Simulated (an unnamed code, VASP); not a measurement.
**Ti: VASP beside the unnamed code**

```xyz
2
Lattice="2.9002 0.0000 0.0000 -1.4501 2.5116 0.0000 0.0000 0.0000 4.5908" Properties=species:S:1:pos:R:3 pbc="T T T"
Ti   -0.0780    1.6744    1.0484
Ti    1.5281    0.8372    3.5424
```

Change from the starting cell: mode 4 frozen in at -0.078 Å and mode 6 at -0.099 Å (largest displacements).

Alike in both runs: task single point; functional PBEsol; k mesh 18 × 18 × 10; occupations gaussian, width 0.15 eV; no spin polarisation.

```csv
,VASP,unnamed code
version,VASP 6.6.1,unnamed code
potentials or method,"VASP PAW PBE potentials, release 64 (Ti_sv)","scalar-relativistic, plane waves, PAW"
plane-wave cutoff (eV),520,520
valence electrons in the cell,24,24
```

|  | VASP | unnamed code | unnamed code less VASP |
| --- | --- | --- | --- |
| gap on the k mesh at the Fermi level (eV) | none | none | - |
| pressure (GPa) | 1.5 | 1.8 | +0.32 |
| traceless stress, the component that is largest in VASP (GPa) | 2.35 | 2.37 | +0.026 |
| rms of the force components (eV/Å) | 0.587 | 0.588 | +0.0013 |

VASP's potentials were made for PBE, not for PBEsol, and the unnamed code warns of the same on its side. Atom by atom the forces differ by 0.002 eV/Å (rms over components). A gap of «none» marks a metal or a gap that the smearing closes. With one functional, cell and mesh, what is left measures potentials, basis and numerics.

How long it took:

- unnamed code: 155 s of wall time on 1 thread of an Arm Neoverse N1, started by `dft run input.yaml --threads 1 --pin off --max-ram 2048MiB --backend cpu --events-out ev --progress --plain --runs-dir out`.

Each run was timed once on a host shared with other jobs, which can slow it. A run may also have computed things that aren't shown. The unnamed code was a development build. These times show the scale of the cost.
